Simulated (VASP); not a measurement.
# MoSeS in VASP: single point with PBEsol+D3(BJ)

Aim: the single point of MoSeS with PBEsol+D3(BJ).

All numbers are computed with VASP 6.6.1; they aren't measurements. Logs are shortened: lines on timing, memory, paths and dates and some standing lists are left out, and cuts for length are marked.

**1. The cell of the first run**

The cell holds a slab with vacuum, 3 atoms: a = 3.178 Å, b = 3.178 Å, c = 24.600 Å, α = 90.00°, β = 90.00°, γ = 120.00°.

**2. Single point, PBEsol+D3(BJ)**

Contents of INCAR:

```
SYSTEM = MoSeS
  PREC = Accurate
  ENCUT = 400
  EDIFF = 1E-6
  ISMEAR = 0
  SIGMA = 0.04
  LREAL = .FALSE.
  LASPH = .TRUE.
  NELM = 120
  ALGO = Normal
  ISIF = 2
  LWAVE = .FALSE.
  LCHARG = .FALSE.
  LDIPOL = .TRUE.
  IDIPOL = 3
  DIPOL = 0.5 0.5 0.377
  GGA = PS
  IVDW = 12
  NBANDS = 20
  GGA_COMPAT = .FALSE.
  NELMDL = -8
```

Contents of KPOINTS:

```
Automatic mesh
0
G
  12 12 1
  0 0 0
```

Contents of POSCAR:

```
MoSeS
1.0
    3.1784751323      0.0000000000      0.0000000000
   -1.5892375662      2.7526402098      0.0000000000
    0.0000000000      0.0000000000     24.6000000000
S Mo Se
1 1 1
Direct
    0.6666666667      0.3333333333      0.3129414764
    0.3333333333      0.6666666667      0.3750765243
    0.6666666667      0.3333333333      0.4442071993
```

Potentials or basis: VASP PAW PBE potentials, release 64 (S, Mo_sv, Se).

Run with:

```
$ cat potpaw_PBE.64/S/POTCAR potpaw_PBE.64/Mo_sv/POTCAR potpaw_PBE.64/Se/POTCAR > POTCAR
$ mpirun -np 1 vasp_std > vasp.out
```

OUTCAR:

```text
SYSTEM = MoSeS
   PREC = Accurate
   ENCUT = 400
   EDIFF = 1E-6
   ISMEAR = 0
   LREAL = .FALSE.
   LASPH = .TRUE.
   NELM = 120
   ISIF = 2
   GGA = PS
   IVDW = 12
   NELMDL = -8
 IVDW          = 12

 ion  position               nearest neighbor table
   1  0.667  0.333  0.313-   2 2.39   2 2.39   2 2.39
   2  0.333  0.667  0.375-   1 2.39   1 2.39   1 2.39   3 2.50   3 2.50   3 2.50
   3  0.667  0.333  0.444-   2 2.50   2 2.50   2 2.50

  LATTYP: Found a hexagonal cell.
 ALAT       =     3.1784751323
 C/A-ratio  =     7.7395603162

  Lattice vectors:

 A1 = (   3.1784751323,   0.0000000000,   0.0000000000)
 A2 = (  -1.5892375662,   2.7526402098,   0.0000000000)
 A3 = (   0.0000000000,   0.0000000000,  24.6000000000)

Analysis of symmetry for initial positions (statically):
=====================================================================
 Subroutine PRICEL returns:
 Original cell was already a primitive cell.

 Routine SETGRP: Setting up the symmetry group for a
 hexagonal supercell.

 Subroutine GETGRP returns: Found  6 space group operations
 (whereof  6 operations were pure point group operations)
 out of a pool of 24 trial point group operations.

The static configuration has the point symmetry C_3v.

Analysis of symmetry for dynamics (positions and initial velocities):
=====================================================================
 Subroutine PRICEL returns:
 Original cell was already a primitive cell.

 Routine SETGRP: Setting up the symmetry group for a
 hexagonal supercell.

 Subroutine GETGRP returns: Found  6 space group operations
 (whereof  6 operations were pure point group operations)
 out of a pool of 24 trial point group operations.

The dynamic configuration has the point symmetry C_3v.

 Subroutine INISYM returns: Found  6 space group operations
 (whereof  6 operations are pure point group operations),
 and found     1 'primitive' translations

----------------------------------------------------------------------------------------

                                     Primitive cell

  volume of cell :     215.2303

  direct lattice vectors                    reciprocal lattice vectors
     3.178475132  0.000000000  0.000000000     0.314616273  0.181643790  0.000000000
    -1.589237566  2.752640210  0.000000000     0.000000000  0.363287580  0.000000000
     0.000000000  0.000000000 24.600000000     0.000000000  0.000000000  0.040650407

  length of vectors
     3.178475132  3.178475132 24.600000000     0.363287580  0.363287580  0.040650407

  position of ions in fractional coordinates (direct lattice)
     0.666666667  0.333333333  0.312941476
[... 82 lines left out ...]
   POTIM  = 0.5000    time-step for ionic-motion
   TEBEG  =    0.0;   TEEND  =   0.0 temperature during run
   PSTRESS=    0.0 pullay stress
   NELECT =      26.0000    total number of electrons
   NUPDOWN=      -1.0000    fix difference up-down
   EMIN   =  10.00;   EMAX   =-10.00  energy-range for DOS
   EFERMI =   0.00;   METHOD = LEGACY
   ISMEAR =     0;   SIGMA  =   0.04  broadening in eV -4-tet -1-fermi 0-gaus
   EFERMI_NEDOS =   21; number of points for ismear=-14 and -15
   IALGO  =     38    algorithm
   IMIX   =      4    mixing-type and parameters
     AMIX     =   0.40;   BMIX     =  1.00
     AMIX_MAG =   1.60;   BMIX_MAG =  1.00
  volume/ion in A,a.u.               =      71.74       484.15
  Fermi-wavevector in a.u.,A,eV,Ry     =   0.809279  1.529315  8.910893  0.654932
  Thomas-Fermi vector in A             =   1.918240
   LORBIT       =      0    0 simple, 1 ext, 2 COOP (PROOUT), +10 PAW based schemes
   GGA     = PS    functional components
   LHFCALC =     F    Hartree Fock is set to
   AEXX    =    0.0000 exact exchange contribution
   IVDW    =    12    specifies the selected vdW correction
   LEPSILON=     F    determine dielectric tensor
   LRPA    =     F    only Hartree local field effects (RPA)
 non-spin polarized calculation
 Gauss-broadening in eV      SIGMA  =   0.04
  energy-cutoff  :      400.00
  volume of cell :      215.23
 maximum number of plane-waves:      3933
 NGX is ok and might be reduce to    24
   NGX = 11   NGY = 11   NGZ = 81

 dipolmoment           0.000000      0.000000      0.000019 electrons x Angstroem

 number of electron      26.0000001 magnetization

 dipolmoment           0.000000      0.000000     -0.034205 electrons x Angstroem

 Free energy of the ion-electron system (eV)
  ---------------------------------------------------
  ext. energy  EPLUGINS =         0.00000000
  ---------------------------------------------------
  free energy    TOTEN  =       -22.47336748 eV

  energy without entropy =      -22.47336748  energy(sigma->0) =      -22.47336748

 E-fermi :  -2.3003     XC(G=0):  -3.2543

 val. band max:       -2.4849295222   @ k =   0.3333   0.3333   0.0000
 cond. band min:      -0.7502898958   @ k =   0.1667   0.1667   0.0000
 fundamental gap:      1.7346396264
 Fermi energy:        -2.3002851333

 k-point     1 :       0.0000    0.0000    0.0000
  band No.  band energies     occupation
      1     -63.1200      2.00000
      2     -37.3577      2.00000
      3     -37.0859      2.00000
      4     -37.0859      2.00000
      5     -16.9474      2.00000
      6     -15.5628      2.00000
[... 426 lines left out ...]
     19       4.7054      0.00000
     20       6.9824      0.00000

------------------------ aborting loop because EDIFF is reached ----------------------------------------

 vacuum level on the upper side and lower side of the slab       (xc-potential included)        -0.352         0.337

 Edisp (eV)   -0.81014

 E8    (eV) :    -0.5425

  FORCE on cell =-STRESS in cart. coord.  units (eV):
  Direction    XX          YY          ZZ          XY          YZ          ZX
  --------------------------------------------------------------------------------------
  -------------------------------------------------------------------------------------
  Total      -0.07357    -0.07357     0.10155     0.00000    -0.00000    -0.00000
  in kB      -0.54768    -0.54768     0.75596     0.00000    -0.00000    -0.00000
  external pressure =       -0.11 kB  Pullay stress =        0.00 kB

 VOLUME and BASIS-vectors are now :
 -----------------------------------------------------------------------------
  energy-cutoff  :      400.00
  volume of cell :      215.23
      direct lattice vectors                 reciprocal lattice vectors
     3.178475132  0.000000000  0.000000000     0.314616273  0.181643790  0.000000000
    -1.589237566  2.752640210  0.000000000     0.000000000  0.363287580  0.000000000
     0.000000000  0.000000000 24.600000000     0.000000000  0.000000000  0.040650407

 POSITION                                       TOTAL-FORCE (eV/Angst)
 -----------------------------------------------------------------------------------
      1.58924      0.91755      7.69836        -0.000000     -0.000000     -0.039025
     -0.00000      1.83509      9.22688         0.000000     -0.000000     -0.055068
      1.58924      0.91755     10.92750        -0.000000      0.000000      0.094092
 -----------------------------------------------------------------------------------
    total drift:                                0.000000      0.000000      0.000019

  FREE ENERGIE OF THE ION-ELECTRON SYSTEM (eV)
  ---------------------------------------------------
  free  energy   TOTEN  =       -23.2835054374 eV

  energy  without entropy=      -23.2835054374  energy(sigma->0) =      -23.28350544

 vacuum level on the upper side and lower side of the slab         2.799         3.506
```

OSZICAR:

```text
N       E                     dE             d eps       ncg     rms          rms(c)
DAV:   1     0.124545289119E+03    0.12455E+03   -0.12122E+04  1064   0.819E+02
DAV:   2    -0.141681377799E+02   -0.13871E+03   -0.13559E+03  1064   0.198E+02
DAV:   3    -0.236215881128E+02   -0.94535E+01   -0.94020E+01  1040   0.467E+01
[... 17 lines left out ...]
DAV:  21    -0.224733058087E+02   -0.17356E-04   -0.25740E-07   744   0.280E-03    0.242E-03
DAV:  22    -0.224733486105E+02   -0.42802E-04   -0.21733E-06   804   0.478E-03    0.210E-03
DAV:  23    -0.224733552599E+02   -0.66494E-05   -0.93255E-08   716   0.123E-03    0.167E-03
DAV:  24    -0.224733665651E+02   -0.11305E-04   -0.41892E-07   696   0.170E-03    0.412E-04
DAV:  25    -0.224733674773E+02   -0.91224E-06   -0.14841E-08   600   0.463E-04
   1 F= -.23283505E+02 E0= -.23283505E+02  d E =-.174583E-12
```

stdout:

```text
POSCAR found type information on POSCAR S MoSe
 POSCAR found :  3 types and       3 ions
 scaLAPACK will be used
 -----------------------------------------------------------------------------
|                                                                             |
|                                                                             |
|     You enforced a specific xc type in the INCAR file but a different       |
|     I HOPE YOU KNOW WHAT YOU ARE DOING!                                     |
|                                                                             |
 -----------------------------------------------------------------------------

 LDA part: xc-table for (Slater+PW92), standard interpolation
 POSCAR, INCAR and KPOINTS ok, starting setup
 FFT: planning ... GRIDC
 FFT: planning ... GRID_SOFT
 FFT: planning ... GRID
 WAVECAR not read
 entering main loop
```

Wall time 2.7 min (1 thread of Intel Xeon 8481C, shared host); peak memory 0.3 GiB.

Results:

```
Free energy                : -23.2835 eV
Largest force              : 0.094 eV/Å
Band gap on the k mesh     : 1.73 eV (least direct gap 1.79 eV)
Dispersion energy per atom : -0.270 eV
```

Forces on the atoms (eV/Å):
```
S    0.000  0.000 -0.039
Mo   0.000  0.000 -0.055
Se   0.000  0.000  0.094
```

Caveat: the PAW data sets were made with another functional, which shifts forces and pressure a little.
